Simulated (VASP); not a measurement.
A run of VASP 6.6.1 is set up as follows.

File INCAR:

```
  PREC = Accurate
  ENCUT = 520
  EDIFF = 1E-6
  ISMEAR = 0
  SIGMA = 0.03
  LREAL = Auto
  LASPH = T
  NELM = 120
  ALGO = Normal
  ISIF = 2
  LWAVE = F
  LCHARG = T
  GGA = RE
  IVDW = 12
  LELF = T
  LVHAR = T
  NBANDS = 254
  GGA_COMPAT = F
  NELMDL = -8
```

KPOINTS

```
regular mesh
0
Gamma
  1 1 1
```

POSCAR

```
Hf18ZnH8C2O37
1.0
   10.7763070000      0.0000000000      0.0000000000
    5.3881540000      9.3325560000      0.0000000000
    0.0000000000      0.0000000000     19.8994090000
Hf O H Zn C
18 37 8 1 2
Direct
    0.8888890000      0.2222220000      0.1624790000
    0.2222220000      0.2222220000      0.1624790000
    0.5555560000      0.2222220000      0.1624790000
    0.8888890000      0.5555560000      0.1624790000
    0.2222220000      0.5555560000      0.1624790000
    0.5555560000      0.5555560000      0.1624790000
    0.8888890000      0.8888890000      0.1624790000
    0.2222220000      0.8888890000      0.1624790000
    0.5555560000      0.8888890000      0.1624790000
   -0.0053193700      0.0026037200      0.3050386500
    0.3341732900      0.0046265300      0.3050797800
    0.6670433300     -0.0011143800      0.3038536300
   -0.0004427000      0.3336913800      0.3051290600
    0.3326248000      0.3280332600      0.3048642300
    0.6734752600      0.3272723700      0.3047946400
    0.0000416800      0.6667535400      0.3049289400
    0.3219773300      0.6895387900      0.3091466000
    0.6683383800      0.6660241700      0.3063155600
    0.1099335000      0.4443134700      0.3438199100
    0.4787977100      0.3762351100      0.3627762900
    0.7814599400      0.4411856700      0.3417219900
    0.0962850500      0.7887263600      0.3433135800
    0.4466209100      0.7903882600      0.3421775900
    0.7799470900      0.7765824500      0.3441124300
    0.1088910700      0.1160152000      0.3429775300
    0.4442827300      0.1077316000      0.3439399300
    0.7810389200      0.1075579800      0.3440700600
    0.0000000000      0.0000000000      0.1993260000
    0.3333330000      0.0000000000      0.1993260000
    0.6666670000      0.0000000000      0.1993260000
    0.0000000000      0.3333330000      0.1993260000
    0.3333330000      0.3333330000      0.1993260000
    0.6666670000      0.3333330000      0.1993260000
    0.0000000000      0.6666670000      0.1993260000
    0.3333330000      0.6666670000      0.1993260000
    0.6666670000      0.6666670000      0.1993260000
    0.8880488000      0.2216776500      0.2670411400
    0.2228389700      0.2235750500      0.2672307300
    0.5555982700      0.2218441600      0.2660260700
    0.8882444300      0.5573481500      0.2672953800
    0.2354071700      0.5517524700      0.2735465500
    0.5456336300      0.5519661300      0.2745734800
    0.8856555300      0.8896147700      0.2661702600
    0.2196644900      0.8925061600      0.2689975500
    0.5590120000      0.8888775000      0.2665162400
    0.7777780000      0.7777780000      0.1256320000
    0.1111110000      0.7777780000      0.1256320000
    0.4444440000      0.7777780000      0.1256320000
    0.7777780000      0.1111110000      0.1256320000
    0.1111110000      0.1111110000      0.1256320000
    0.4444440000      0.1111110000      0.1256320000
    0.7777780000      0.4444440000      0.1256320000
    0.1111110000      0.4444440000      0.1256320000
    0.4444440000      0.4444440000      0.1256320000
    0.3531691500      0.6265196700      0.4100403500
    0.2650808700      0.6677149900      0.4357606000
    0.4358658100      0.4592518600      0.3951128100
    0.2724696700      0.9947162100      0.5269928800
    0.2056479700      0.8758418700      0.5173507600
    0.1970704300      0.9860244900      0.4494726700
    0.7301157300      0.6612465500      0.4418782000
    0.6914271900      0.6428192200      0.5249145400
    0.6943480100      0.5220736700      0.4636605400
    0.4548049600      0.7666220800      0.4650173500
    0.2646147800      0.9208627400      0.4914111600
    0.6615721300      0.6346360100      0.4728387900
```

Potentials or basis: VASP PAW PBE potentials, release 64 (Hf_pv, O, H, Zn, C).

Command:

```bash
$ cat potpaw_PBE.64/Hf_pv/POTCAR potpaw_PBE.64/O/POTCAR potpaw_PBE.64/H/POTCAR potpaw_PBE.64/Zn/POTCAR potpaw_PBE.64/C/POTCAR > POTCAR
$ mpirun -np 1 vasp_gam > vasp.out
```

**Question.** Predict the largest force.

**Answer.** 1.301 eV/Å.

**Question.** Predict the dispersion energy per atom.

**Answer.** -0.262 eV.

**Question.** Estimate the band gap on the k mesh.

**Answer.** 3.19 eV.

Forces in eV/Å, atoms in the order of the input:
```
Hf  -0.050 -0.063  0.196
Hf   0.058 -0.007  0.176
Hf  -0.008 -0.059  0.221
Hf  -0.067 -0.015  0.390
Hf   0.697  0.084  1.045
Hf  -0.627  0.138  1.131
Hf  -0.059  0.177  0.195
Hf  -0.034 -0.395  0.404
Hf   0.091  0.072  0.329
Hf  -0.008 -0.012 -0.118
Hf   0.004  0.000 -0.127
Hf  -0.002 -0.022 -0.141
Hf  -0.017 -0.002 -0.115
Hf   0.000 -0.030 -0.123
Hf   0.013 -0.018 -0.108
Hf  -0.020  0.022 -0.110
Hf  -0.003  0.036 -0.102
Hf   0.015  0.005 -0.151
O    0.000 -0.001  0.018
O    0.000 -0.046 -0.029
O    0.003 -0.007 -0.014
O    0.003  0.017 -0.016
O    0.002  0.015 -0.051
O    0.003  0.007 -0.003
O    0.004  0.018 -0.007
O   -0.017 -0.003  0.006
O    0.013  0.002  0.003
O    0.017 -0.081  0.211
O   -0.023 -0.014  0.333
O   -0.013  0.120 -0.156
O   -0.011 -0.017  0.297
O   -0.172  0.196  0.136
O    0.183  0.247  0.169
O    0.626 -0.394  0.566
O    0.027  0.455 -0.291
O   -0.636 -0.441  0.733
O   -0.009  0.002 -0.016
O    0.014 -0.005 -0.011
O   -0.002 -0.003 -0.030
O    0.000  0.005 -0.013
O    0.011 -0.016  0.000
O    0.001 -0.003  0.005
O   -0.004  0.002 -0.021
O    0.006 -0.018 -0.003
O    0.014  0.003 -0.017
O    0.003 -0.107 -0.469
O   -0.068 -0.032 -0.559
O    0.064 -0.020 -0.565
O    0.051  0.015 -0.505
O    0.017  0.028 -0.535
O   -0.071  0.014 -0.506
O   -0.015  0.034 -0.531
O    0.009  0.030 -0.525
O    0.006  0.061 -0.586
O    0.026 -0.008 -0.073
H   -0.061  0.029  0.036
H    0.005  0.010  0.000
H    0.018  0.042  0.030
H   -0.048 -0.019  0.019
H   -0.011 -0.002 -0.012
H    0.015 -0.005 -0.016
H    0.017 -0.001  0.048
H   -0.013 -0.038 -0.007
Zn  -0.003 -0.005 -0.041
C   -0.072  0.099  0.004
C    0.109 -0.076  0.004
```

Caveat: the k points lie up to 0.67 Å⁻¹ apart; there is no dipole correction, which matters where the two faces differ; the PAW data sets were made with another functional, which shifts forces and pressure a little; spin-orbit coupling is left out, which moves the levels of the heavy elements.

Timing: the revPBE+D3(BJ) single point behind this (66 atoms in its input) took 26 min on one MPI rank of Intel Xeon Platinum 8259CL (Skylake/Cascade Lake). The host was shared with other jobs.
